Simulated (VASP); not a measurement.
# SbC2 (I4/mmm) in VASP: single point with PBE

Aim: the single point of SbC2 with PBE.

Program: VASP 6.6.1. These are calculated values, not measurements. Logs are shortened: lines on timing, memory, paths and dates and some standing lists are left out, and cuts for length are marked.

## 1. The cell of the first run

The structure is tetragonal, space group I4/mmm (No. 139). Conventional cell: a = 4.187 Å, b = 4.187 Å, c = 6.146 Å, α = 90.00°, β = 90.00°, γ = 90.00°. Within 3.2 Å of Sb (site symmetry 4/mmm) lie 10 C at 2.43 to 3.03 Å. Within 1.7 Å of C (site symmetry 4mm) lie 1 C at 1.28 Å.

## 2. Single point, PBE

INCAR

```
SYSTEM = SbC2
ALGO = Normal
EDIFF = 1E-6
ENCUT = 700
GGA = PE
GGA_COMPAT = .False.
ISIF = 2
ISMEAR = 0
LASPH = .True.
LCHARG = .False.
LREAL = .False.
LWAVE = .False.
NBANDS = 18
NELM = 120
PREC = Accurate
SIGMA = 0.1
```

KPOINTS

```
k-points
0
Gamma
  16 16 16
  0 0 0
```

POSCAR

```
SbC2
1.0
   -2.0932687922      2.0932687922      3.0727632128
    2.0932687922     -2.0932687922      3.0727632128
    2.0932687922      2.0932687922     -3.0727632128
Sb C
1 2
Direct
    0.0000000000      0.0000000000      0.0000000000
    0.6043564178      0.6043564178      0.0000000000
    0.3956435822      0.3956435822      0.0000000000
```

Potentials or basis: VASP PAW PBE potentials, release 64 (Sb_d_GW, C).

Run with:

```
> cat potpaw_PBE.64/Sb_d_GW/POTCAR potpaw_PBE.64/C/POTCAR > POTCAR
> mpirun -np 1 vasp_std > vasp.out
```

OUTCAR:

```text
SYSTEM = SbC2
   EDIFF = 1E-6
   ENCUT = 700
   GGA = PE
   ISIF = 2
   ISMEAR = 0
   LASPH = .True.
   LREAL = .False.
   NELM = 120
   PREC = Accurate

 ion  position               nearest neighbor table
   1  0.000  0.000  0.000-   2 2.43   3 2.43
   2  0.604  0.604  0.000-   3 1.28   1 2.43
   3  0.396  0.396  0.000-   2 1.28   1 2.43

  LATTYP: Found a body centered tetragonal cell.
 ALAT       =     4.1865375844
 C/A-ratio  =     1.4679257744

  Lattice vectors:

 A1 = (  -2.0932687922,   2.0932687922,   3.0727632128)
 A2 = (   2.0932687922,  -2.0932687922,   3.0727632128)
 A3 = (   2.0932687922,   2.0932687922,  -3.0727632128)

Analysis of symmetry for initial positions (statically):
=====================================================================
 Subroutine PRICEL returns:
 Original cell was already a primitive cell.

 Routine SETGRP: Setting up the symmetry group for a
 body centered tetragonal supercell.

 Subroutine GETGRP returns: Found 16 space group operations
 (whereof 16 operations were pure point group operations)
 out of a pool of 16 trial point group operations.

The static configuration has the point symmetry D_4h.

Analysis of symmetry for dynamics (positions and initial velocities):
=====================================================================
 Subroutine PRICEL returns:
 Original cell was already a primitive cell.

 Routine SETGRP: Setting up the symmetry group for a
 body centered tetragonal supercell.

 Subroutine GETGRP returns: Found 16 space group operations
 (whereof 16 operations were pure point group operations)
 out of a pool of 16 trial point group operations.

The dynamic configuration has the point symmetry D_4h.

 Subroutine INISYM returns: Found 16 space group operations
 (whereof 16 operations are pure point group operations),
 and found     1 'primitive' translations

----------------------------------------------------------------------------------------

                                     Primitive cell

  volume of cell :      53.8566

  direct lattice vectors                    reciprocal lattice vectors
    -2.093268792  2.093268792  3.072763213     0.000000000  0.238860868  0.162719990
     2.093268792 -2.093268792  3.072763213     0.238860868  0.000000000  0.162719990
[... 78 lines left out ...]
   PREC   = accura    normal or accurate (medium, high low for compatibility)
   ISTART =      0    job   : 0-new  1-cont  2-samecut
   ICHARG =      2    charge: 1-file 2-atom 10-const
   ISPIN  =      1    spin polarized calculation?
   LNONCOLLINEAR =      F non collinear calculations
   LSORBIT =      F    spin-orbit coupling
   LASPH  =      T    aspherical Exc in radial PAW
   ENCUT  =  700.0 eV  51.45 Ry    7.17 a.u.   9.20  9.20  9.20*2*pi/ulx,y,z
   NELM   =    120;   NELMIN=  2; NELMDL= -5     # of ELM steps
   EDIFF  = 0.1E-05   stopping-criterion for ELM
   LREAL  =      F    real-space projection
   EDIFFG = 0.1E-04   stopping-criterion for IOM
   NSW    =      0    number of steps for IOM
   IBRION =     -1    ionic relax: 0-MD 1-quasi-New 2-CG
   NFREE  =      0    steps in history (QN), initial steepest desc. (CG)
   ISIF   =      2    stress and relaxation
   ISYM   =      2    0-nonsym 1-usesym 2-fastsym
   POTIM  = 0.5000    time-step for ionic-motion
   TEBEG  =    0.0;   TEEND  =   0.0 temperature during run
   PSTRESS=    0.0 pullay stress
   NELECT =      23.0000    total number of electrons
   NUPDOWN=      -1.0000    fix difference up-down
   EMIN   =  10.00;   EMAX   =-10.00  energy-range for DOS
   EFERMI =   0.00;   METHOD = LEGACY
   ISMEAR =     0;   SIGMA  =   0.10  broadening in eV -4-tet -1-fermi 0-gaus
   EFERMI_NEDOS =   21; number of points for ismear=-14 and -15
   IALGO  =     38    algorithm
   IMIX   =      4    mixing-type and parameters
     AMIX     =   0.40;   BMIX     =  1.00
     AMIX_MAG =   1.60;   BMIX_MAG =  1.00
  volume/ion in A,a.u.               =      17.95       121.15
  Fermi-wavevector in a.u.,A,eV,Ry     =   1.232833  2.329717 20.679200  1.519878
  Thomas-Fermi vector in A             =   2.367588
   LORBIT       =      0    0 simple, 1 ext, 2 COOP (PROOUT), +10 PAW based schemes
   GGA     = PE    functional components
   LHFCALC =     F    Hartree Fock is set to
   AEXX    =    0.0000 exact exchange contribution
   IVDW    =     0    specifies the selected vdW correction
   LEPSILON=     F    determine dielectric tensor
   LRPA    =     F    only Hartree local field effects (RPA)
 non-spin polarized calculation
 Gauss-broadening in eV      SIGMA  =   0.10
  energy-cutoff  :      700.00
  volume of cell :       53.86
 maximum number of plane-waves:      2296
 NGX is ok and might be reduce to    40
   NGX = 19   NGY = 19   NGZ = 19

 number of electron      22.9999996 magnetization

 Free energy of the ion-electron system (eV)
  ---------------------------------------------------
  ext. energy  EPLUGINS =         0.00000000
  ---------------------------------------------------
  free energy    TOTEN  =       -17.28836065 eV

  energy without entropy =      -17.27930883  energy(sigma->0) =      -17.28383474

 E-fermi :   4.4374     XC(G=0):  -9.7422

 val. band max:        4.4359112977   @ k =  -0.2500   0.3750   0.1875
 cond. band min:       4.4393785692   @ k =  -0.3125   0.4375   0.1875
 fundamental gap:      0.0034672715
 Fermi energy:         4.4374173018

 k-point     1 :       0.0000    0.0000    0.0000
  band No.  band energies     occupation
      1     -25.4419      2.00000
      2     -25.4419      2.00000
      3     -25.4358      2.00000
      4     -25.4192      2.00000
      5     -25.4088      2.00000
      6     -11.2319      2.00000
[... 481 lines left out ...]
      5     -25.4089      2.00000
      6     -11.2063      2.00000
[... 10 lines left out ...]
     17      10.8894      0.00000
     18      12.2250      0.00000

 [... further k-points ...]
[... 5 lines left out ...]
  --------------------------------------------------------------------------------------
  -------------------------------------------------------------------------------------
  Total       -0.0280907     -0.0280907      0.0535701      0.0000000      0.0000000      0.0000000
  in kB       -0.8356696     -0.8356696      1.5936543      0.0000000      0.0000000      0.0000000
  external PRESSURE =      -0.0258950 kB  Pullay stress =       0.0000000 kB

 VOLUME and BASIS-vectors are now :
 -----------------------------------------------------------------------------
  energy-cutoff  :      700.00
  volume of cell :       53.86
      direct lattice vectors                 reciprocal lattice vectors
    -2.093268792  2.093268792  3.072763213     0.000000000  0.238860868  0.162719990
     2.093268792 -2.093268792  3.072763213     0.238860868  0.000000000  0.162719990
     2.093268792  2.093268792 -3.072763213     0.238860868  0.238860868  0.000000000

 POSITION                                       TOTAL-FORCE (eV/Angst)
 -----------------------------------------------------------------------------------
      0.00000      0.00000      0.00000         0.000000      0.000000     -0.000000
      0.00000      0.00000      3.71409        -0.000000     -0.000000      0.091621
      0.00000      0.00000      2.43144        -0.000000     -0.000000     -0.091621
 -----------------------------------------------------------------------------------
    total drift:                               -0.000000      0.000000     -0.000000

  FREE ENERGIE OF THE ION-ELECTRON SYSTEM (eV)
  ---------------------------------------------------
  free  energy   TOTEN  =       -17.2883606517 eV

  energy  without entropy=      -17.2793088282  energy(sigma->0) =      -17.28383474
```

Wall time 8.4 min (1 thread of Intel Xeon Platinum 8259CL at 2.50GHz (Skylake/Cascade Lake), shared host); peak memory 0.74 GiB.

Results:

```yaml
Free_energy: -17.2884 eV
Pressure: 0.0 GPa
Largest_force: 0.092 eV/Å
Band_gap_on_the_k_mesh: zero (an odd number of electrons rules out a gap without spin polarisation)
```

Forces in eV/Å, atoms in the order of the input:
```
Sb   0.000  0.000  0.000
C    0.000  0.000  0.092
C    0.000  0.000 -0.092
```

Levels at points of the mesh, in eV from the Fermi level:
| k point | band 7 | band 8 | band 9 | band 10 | band 11 | band 12 | band 13 | band 14 | band 15 | band 16 |
| --- | --- | --- | --- | --- | --- | --- | --- | --- | --- | --- |
| (0.00, 0.00, 0.00) | -9.75 | -6.22 | -3.76 | -3.76 | -1.30 | 1.47 | 1.47 | 1.58 | 1.58 | 2.13 |
| (0.50, 0.00, 0.00) | -10.63 | -5.65 | -4.85 | -3.86 | -2.64 | -1.28 | -0.41 | 2.45 | 4.03 | 6.31 |
| (0.50, 0.50, 0.00) | -9.48 | -7.32 | -6.55 | -4.68 | -1.75 | 0.04 | 1.34 | 2.27 | 3.39 | 4.34 |
| (0.50, 0.50, 0.50) | -9.27 | -8.67 | -5.16 | -5.16 | -2.25 | 2.44 | 2.44 | 3.24 | 4.13 | 4.25 |

Caveat: spin-orbit coupling is left out, which moves the levels of the heavy elements; this functional lacks dispersion, which binds layers or chains, so the pressure and a relaxed spacing across them are unreliable; an odd number of electrons without spin polarisation forces a metal; a magnetic or distorted state may lie lower.
